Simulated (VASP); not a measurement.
# P (P1) in VASP: further runs

Runs on P. Level: PBE. Tasks: single point, relaxation of cell and atoms.

Everything below comes from runs of VASP 6.6.1. Logs are shortened: lines on timing, memory, paths and dates and some standing lists are left out, and cuts for length are marked.

**1. The cell of the first run**

The typed cell holds 6 atoms: a = 4.712 Å, b = 5.442 Å, c = 6.454 Å, α = 71.59°, β = 71.88°, γ = 87.15°.

**2. Single point, PBE**

Contents of INCAR:

```
  PREC = Accurate
  ENCUT = 520
  EDIFF = 1E-7
  ISMEAR = 0
  SIGMA = 0.02
  LREAL = False
  LASPH = True
  NELM = 100
  ALGO = Normal
  ISIF = 2
  LWAVE = False
  LCHARG = False
  GGA = PE
  NBANDS = 24
```

Contents of KPOINTS:

```
regular mesh
0
Gamma
  6 6 6
```

Contents of POSCAR:

```
P
1.0
    4.7124811599     -0.0044991026     -0.0021537899
    0.2757087542      5.4345135989     -0.0202476284
    2.0111320750      1.9600873556      5.8104348668
P
6
Direct
    0.8330172110      0.2811264485      0.6324098777
    0.8082802471      0.3374148432      0.1055729152
    0.4823383403      0.2831919028      0.9450924930
    0.5157783075      0.3345743507      0.4392078779
    0.1962705801      0.6333868543      0.8575585844
    0.1643153142      0.6303056005      0.5201582518
```

Potentials or basis: VASP PAW PBE potentials, release 64 (P).

Run with:

```sh
$ cat potpaw_PBE.64/P/POTCAR > POTCAR
$ mpirun -np 1 vasp_std > vasp.out
```

OUTCAR:

```text
PREC = Accurate
   ENCUT = 520
   EDIFF = 1E-7
   ISMEAR = 0
   LREAL = False
   LASPH = True
   NELM = 100
   ISIF = 2
   GGA = PE

 ion  position               nearest neighbor table
   1  0.833  0.281  0.632-   3 2.18   4 2.18   6 2.30
   2  0.808  0.337  0.106-   4 2.16   3 2.18   5 2.31
   3  0.482  0.283  0.945-   1 2.18   2 2.18   5 2.30
   4  0.516  0.335  0.439-   2 2.16   1 2.18   6 2.31
   5  0.196  0.633  0.858-   6 2.23   3 2.30   2 2.31
   6  0.164  0.630  0.520-   5 2.23   1 2.30   4 2.31

  LATTYP: Found a triclinic cell.
 ALAT       =     5.4415405301
 B/A-ratio  =     1.9770033757
 C/A-ratio  =     3.1996235646
 COS(alpha) =     0.0122033633
 COS(beta)  =     0.5600804380
 COS(gamma) =     0.8222060160

  Lattice vectors:

 A1 = (  -0.2757087542,  -5.4345135989,   0.0202476284)
 A2 = (   1.4597145666,  -8.9089398422,   5.8509301236)
 A3 = (  -9.0104540641,  -9.3501892075, -11.5984683153)

Analysis of symmetry for initial positions (statically):
=====================================================================
 Subroutine PRICEL returns:
 Original cell was already a primitive cell.

 Routine SETGRP: Setting up the symmetry group for a
 triclinic supercell.

 Subroutine GETGRP returns: Found  1 space group operations
 (whereof  1 operations were pure point group operations)
 out of a pool of  2 trial point group operations.

The static configuration has the point symmetry C_1 .

Analysis of symmetry for dynamics (positions and initial velocities):
=====================================================================
 Subroutine PRICEL returns:
 Original cell was already a primitive cell.

 Routine SETGRP: Setting up the symmetry group for a
 triclinic supercell.

 Subroutine GETGRP returns: Found  1 space group operations
 (whereof  1 operations were pure point group operations)
 out of a pool of  2 trial point group operations.

The dynamic configuration has the point symmetry C_1 .

 Subroutine INISYM returns: Found  1 space group operations
 (whereof  1 operations are pure point group operations),
 and found     1 'primitive' translations

----------------------------------------------------------------------------------------

                                     Primitive cell

  volume of cell :     149.0223

[... 95 lines left out ...]
   NELM   =    100;   NELMIN=  2; NELMDL= -5     # of ELM steps
   EDIFF  = 0.1E-06   stopping-criterion for ELM
   LREAL  =      F    real-space projection
   EDIFFG = 0.1E-05   stopping-criterion for IOM
   NSW    =      0    number of steps for IOM
   IBRION =     -1    ionic relax: 0-MD 1-quasi-New 2-CG
   NFREE  =      0    steps in history (QN), initial steepest desc. (CG)
   ISIF   =      2    stress and relaxation
   ISYM   =      2    0-nonsym 1-usesym 2-fastsym
   POTIM  = 0.5000    time-step for ionic-motion
   TEBEG  =    0.0;   TEEND  =   0.0 temperature during run
   PSTRESS=    0.0 pullay stress
   NELECT =      30.0000    total number of electrons
   NUPDOWN=      -1.0000    fix difference up-down
   EMIN   =  10.00;   EMAX   =-10.00  energy-range for DOS
   EFERMI =   0.00;   METHOD = LEGACY
   ISMEAR =     0;   SIGMA  =   0.02  broadening in eV -4-tet -1-fermi 0-gaus
   EFERMI_NEDOS =   21; number of points for ismear=-14 and -15
   IALGO  =     38    algorithm
   IMIX   =      4    mixing-type and parameters
     AMIX     =   0.40;   BMIX     =  1.00
     AMIX_MAG =   1.60;   BMIX_MAG =  1.00
  volume/ion in A,a.u.               =      24.84       167.61
  Fermi-wavevector in a.u.,A,eV,Ry     =   0.959470  1.813136 12.525294  0.920583
  Thomas-Fermi vector in A             =   2.088669
   LORBIT       =      0    0 simple, 1 ext, 2 COOP (PROOUT), +10 PAW based schemes
   GGA     = PE    functional components
   LHFCALC =     F    Hartree Fock is set to
   AEXX    =    0.0000 exact exchange contribution
   IVDW    =     0    specifies the selected vdW correction
   LEPSILON=     F    determine dielectric tensor
   LRPA    =     F    only Hartree local field effects (RPA)
 non-spin polarized calculation
 Gauss-broadening in eV      SIGMA  =   0.02
  energy-cutoff  :      520.00
  volume of cell :      149.02
 maximum number of plane-waves:      4035
   NGX = 17   NGY = 21   NGZ = 23

 number of electron      29.9999999 magnetization

 Free energy of the ion-electron system (eV)
  ---------------------------------------------------
  ext. energy  EPLUGINS =         0.00000000
  ---------------------------------------------------
  free energy    TOTEN  =       -31.38147798 eV

  energy without entropy =      -31.38147798  energy(sigma->0) =      -31.38147798

 E-fermi :   3.4853     XC(G=0):  -8.3645

 val. band max:        3.3511866328   @ k =   0.3333   0.3333   0.3333
 cond. band min:       4.0515859689   @ k =  -0.0000   0.5000   0.5000
 fundamental gap:      0.7003993361
 Fermi energy:         3.4853321932

 k-point     1 :       0.0000    0.0000    0.0000
  band No.  band energies     occupation
      1     -11.2977      2.00000
      2      -8.4334      2.00000
      3      -7.8009      2.00000
      4      -7.1471      2.00000
      5      -4.7940      2.00000
      6      -4.0935      2.00000
[... 637 lines left out ...]
     23       7.5555      0.00000
     24       8.2729      0.00000

 [... further k-points ...]

------------------------ aborting loop because EDIFF is reached ----------------------------------------

  FORCE on cell =-STRESS in cart. coord.  units (eV):
  Direction    XX          YY          ZZ          XY          YZ          ZX
  --------------------------------------------------------------------------------------
  -------------------------------------------------------------------------------------
  Total       -0.2951443     -0.1495979     -0.2491841      0.0008725     -0.0312424      0.0231580
  in kB       -3.1731736     -1.6083661     -2.6790435      0.0093799     -0.3358951      0.2489774
  external PRESSURE =      -2.4868611 kB  Pullay stress =       0.0000000 kB

 VOLUME and BASIS-vectors are now :
 -----------------------------------------------------------------------------
  energy-cutoff  :      520.00
  volume of cell :      149.02
      direct lattice vectors                 reciprocal lattice vectors
     4.712481160 -0.004499103 -0.002153790     0.212160053 -0.011023241 -0.069715156
     0.275708754  5.434513599 -0.020247628     0.000147093  0.183770486 -0.062043898
     2.011132075  1.960087356  5.810434867     0.000079155  0.000636299  0.171862112

 POSITION                                       TOTAL-FORCE (eV/Angst)
 -----------------------------------------------------------------------------------
      5.27495      2.76362      3.66709        -0.037128      0.035493      0.005975
      4.11435      2.03698      0.60485        -0.031947      0.009967      0.000577
      4.25179      3.38930      5.48463         0.036236      0.024996     -0.026902
      3.40615      2.67681      2.54410         0.032931      0.011209     -0.007922
      2.82422      5.12216      4.96954        -0.009124     -0.047001     -0.000941
      1.99422      4.44422      3.00923         0.009032     -0.034664      0.029212
 -----------------------------------------------------------------------------------
    total drift:                               -0.000111      0.000064     -0.000121

  FREE ENERGIE OF THE ION-ELECTRON SYSTEM (eV)
  ---------------------------------------------------
  free  energy   TOTEN  =       -31.3814779812 eV

  energy  without entropy=      -31.3814779812  energy(sigma->0) =      -31.38147798
```

stdout:

```text
POSCAR found type information on POSCAR P
 POSCAR found :  1 types and       6 ions
 scaLAPACK will be used
 LDA part: xc-table for (Slater+PW92), standard interpolation
 POSCAR, INCAR and KPOINTS ok, starting setup
 FFT: planning ... GRIDC
 FFT: planning ... GRID_SOFT
 FFT: planning ... GRID
 WAVECAR not read
 entering main loop
```

Run time: 9.1 min. Hardware: 1 thread of Intel Xeon 8259CL, shared host; peak memory 0.39 GiB.

Results:

| Quantity | Value |
| --- | --- |
| Free energy | -31.3815 eV |
| Pressure | -0.2 GPa |
| Largest force | 0.052 eV/Å |
| Band gap on the k mesh | 0.70 eV (least direct gap 1.19 eV) |

Forces in eV/Å, atoms in the order of the input:
```
P   -0.037  0.035  0.006
P   -0.032  0.010  0.001
P    0.036  0.025 -0.027
P    0.033  0.011 -0.008
P   -0.009 -0.047 -0.001
P    0.009 -0.035  0.029
```

A k mesh can miss the band edges.

**3. Single point, PBE**

This run uses another cell than the first one, of 20.45 Å³/atom.

Contents of INCAR:

```
PREC = Accurate
ENCUT = 520
EDIFF = 1E-6
ISMEAR = 0
SIGMA = 0.1
LREAL = False
LASPH = True
NELM = 80
ALGO = Normal
ISIF = 2
LWAVE = False
LCHARG = False
GGA = PE
NBANDS = 24
```

Contents of KPOINTS:

```
regular mesh
0
Gamma
  4 4 4
```

Contents of POSCAR:

```
P
1.0
    4.8604862648      0.0000000000      0.0000000000
   -0.3255969138      5.0098224157      0.0000000000
   -2.3333055842     -1.9812340965      5.0389809040
P
6
Direct
    0.8679951844      0.0862965164      0.4368110044
    0.7556047736      0.5922330737      0.8311341405
    0.4824626909      0.8184538823      0.0374141398
    0.4867670801      0.1643467920      0.5283886483
    0.1806815948      0.5317789070      0.1128139202
    0.2264886763      0.8068908287      0.5534381469
```

Potentials or basis: VASP PAW PBE potentials, release 64 (P).

Run with:

```sh
$ cat potpaw_PBE.64/P/POTCAR > POTCAR
$ mpirun -np 1 vasp_std > vasp.out
```

OUTCAR:

```text
PREC = Accurate
   ENCUT = 520
   EDIFF = 1E-6
   ISMEAR = 0
   LREAL = False
   LASPH = True
   NELM = 80
   ISIF = 2
   GGA = PE

 ion  position               nearest neighbor table
   1  0.868  0.086  0.437-   4 2.15   3 2.25   6 2.33   4 2.81
   2  0.756  0.592  0.831-   5 2.19   4 2.22   3 2.27   6 2.93
   3  0.482  0.818  0.037-   5 2.25   1 2.25   2 2.27   6 2.60   4 2.87
   4  0.487  0.164  0.528-   1 2.15   6 2.20   2 2.22   1 2.81   3 2.87
   5  0.181  0.532  0.113-   2 2.19   3 2.25   6 2.45
   6  0.226  0.807  0.553-   4 2.20   1 2.33   5 2.45   3 2.60   2 2.93

  LATTYP: Found a triclinic cell.
 ALAT       =     5.0203918161
 B/A-ratio  =     1.7625246853
 C/A-ratio  =     1.2504581703
 COS(alpha) =     0.0036335631
 COS(beta)  =     0.4586691835
 COS(gamma) =     0.7736993466

  Lattice vectors:

 A1 = (   0.3255969138,  -5.0098224157,   0.0000000000)
 A2 = (  -2.0077086704,  -6.9910565122,   5.0389809040)
 A3 = (  -2.2015837668,  -3.0285883192,  -5.0389809040)

Analysis of symmetry for initial positions (statically):
=====================================================================
 Subroutine PRICEL returns:
 Original cell was already a primitive cell.

 Routine SETGRP: Setting up the symmetry group for a
 triclinic supercell.

 Subroutine GETGRP returns: Found  1 space group operations
 (whereof  1 operations were pure point group operations)
 out of a pool of  2 trial point group operations.

The static configuration has the point symmetry C_1 .

Analysis of symmetry for dynamics (positions and initial velocities):
=====================================================================
 Subroutine PRICEL returns:
 Original cell was already a primitive cell.

 Routine SETGRP: Setting up the symmetry group for a
 triclinic supercell.

 Subroutine GETGRP returns: Found  1 space group operations
 (whereof  1 operations were pure point group operations)
[... 130 lines left out ...]
     AMIX_MAG =   1.60;   BMIX_MAG =  1.00
  volume/ion in A,a.u.               =      20.45       138.00
  Fermi-wavevector in a.u.,A,eV,Ry     =   1.023687  1.934487 14.258010  1.047934
  Thomas-Fermi vector in A             =   2.157433
   LORBIT       =      0    0 simple, 1 ext, 2 COOP (PROOUT), +10 PAW based schemes
   GGA     = PE    functional components
   LHFCALC =     F    Hartree Fock is set to
   AEXX    =    0.0000 exact exchange contribution
   IVDW    =     0    specifies the selected vdW correction
   LEPSILON=     F    determine dielectric tensor
   LRPA    =     F    only Hartree local field effects (RPA)
 non-spin polarized calculation
 Gauss-broadening in eV      SIGMA  =   0.10
  energy-cutoff  :      520.00
  volume of cell :      122.70
 maximum number of plane-waves:      3328
   NGX = 19   NGY = 19   NGZ = 21

 number of electron      30.0000000 magnetization

 Free energy of the ion-electron system (eV)
  ---------------------------------------------------
  ext. energy  EPLUGINS =         0.00000000
  ---------------------------------------------------
  free energy    TOTEN  =       -30.62546278 eV

  energy without entropy =      -30.62224435  energy(sigma->0) =      -30.62385357

 E-fermi :   5.5652     XC(G=0):  -9.4025

 val. band max:        5.4751791460   @ k =   0.0000   0.0000   0.0000
 cond. band min:       5.5825570701   @ k =   0.0000   0.0000   0.5000
 fundamental gap:      0.1073779241
 Fermi energy:         5.5651593629

 k-point     1 :       0.0000    0.0000    0.0000
  band No.  band energies     occupation
      1      -9.7915      2.00000
      2      -6.6139      2.00000
      3      -5.2275      2.00000
      4      -5.1201      2.00000
      5      -4.0011      2.00000
      6      -2.5842      2.00000
[... 637 lines left out ...]
     23      10.4316      0.00000
     24      10.6867      0.00000

 [... further k-points ...]

------------------------ aborting loop because EDIFF is reached ----------------------------------------

  FORCE on cell =-STRESS in cart. coord.  units (eV):
  Direction    XX          YY          ZZ          XY          YZ          ZX
  --------------------------------------------------------------------------------------
  -------------------------------------------------------------------------------------
  Total        0.4088305      1.0240506      2.0441125      0.0332130     -0.9260223      0.7222745
  in kB        5.3383753     13.3717192     26.6913547      0.4336851    -12.0916974      9.4312243
  external PRESSURE =      15.1338164 kB  Pullay stress =       0.0000000 kB

 VOLUME and BASIS-vectors are now :
 -----------------------------------------------------------------------------
  energy-cutoff  :      520.00
  volume of cell :      122.70
      direct lattice vectors                 reciprocal lattice vectors
     4.860486265  0.000000000  0.000000000     0.205740732  0.013371441  0.100525873
    -0.325596914  5.009822416  0.000000000     0.000000000  0.199607874  0.078482124
    -2.333305584 -1.981234096  5.038980904     0.000000000  0.000000000  0.198452826

 POSITION                                       TOTAL-FORCE (eV/Angst)
 -----------------------------------------------------------------------------------
      3.17157     -0.43309      2.20108         0.067556     -0.233872     -0.580412
      1.54049      1.32031      4.18807        -0.575879      0.077205      0.105063
      1.99122      4.02618      0.18853         0.364319      0.182527      0.235401
      1.07952     -0.22351      2.66254         0.191576      0.415451      0.317800
      0.44183      2.44061      0.56847         0.066303     -0.197100      0.322165
     -0.45322      2.94589      2.78876        -0.113876     -0.244211     -0.400017
 -----------------------------------------------------------------------------------
    total drift:                               -0.000003      0.000008     -0.000123

  FREE ENERGIE OF THE ION-ELECTRON SYSTEM (eV)
  ---------------------------------------------------
  free  energy   TOTEN  =       -30.6254627822 eV

  energy  without entropy=      -30.6222443485  energy(sigma->0) =      -30.62385357
```

stdout:

```text
POSCAR found type information on POSCAR P
 POSCAR found :  1 types and       6 ions
 scaLAPACK will be used
 LDA part: xc-table for (Slater+PW92), standard interpolation
 POSCAR, INCAR and KPOINTS ok, starting setup
 FFT: planning ... GRIDC
 FFT: planning ... GRID_SOFT
 FFT: planning ... GRID
 WAVECAR not read
 entering main loop
```

It took 3.2 min on 1 thread of AMD EPYC 9755, shared host; peak memory 0.23 GiB.

What came out:

```yaml
Free_energy: -30.6255 eV
Pressure: 1.5 GPa
Largest_force: 0.629 eV/Å
Band_gap_on_the_k_mesh: zero (bands 15 and 16 overlap by 0.01 eV)
```

Forces on the atoms (eV/Å):
```
P    0.068 -0.234 -0.580
P   -0.576  0.077  0.105
P    0.364  0.183  0.235
P    0.192  0.415  0.318
P    0.066 -0.197  0.322
P   -0.114 -0.244 -0.400
```

[end of part 1 of 2]

The gap in the log of VASP goes by the Fermi energy; the results here count the filled bands.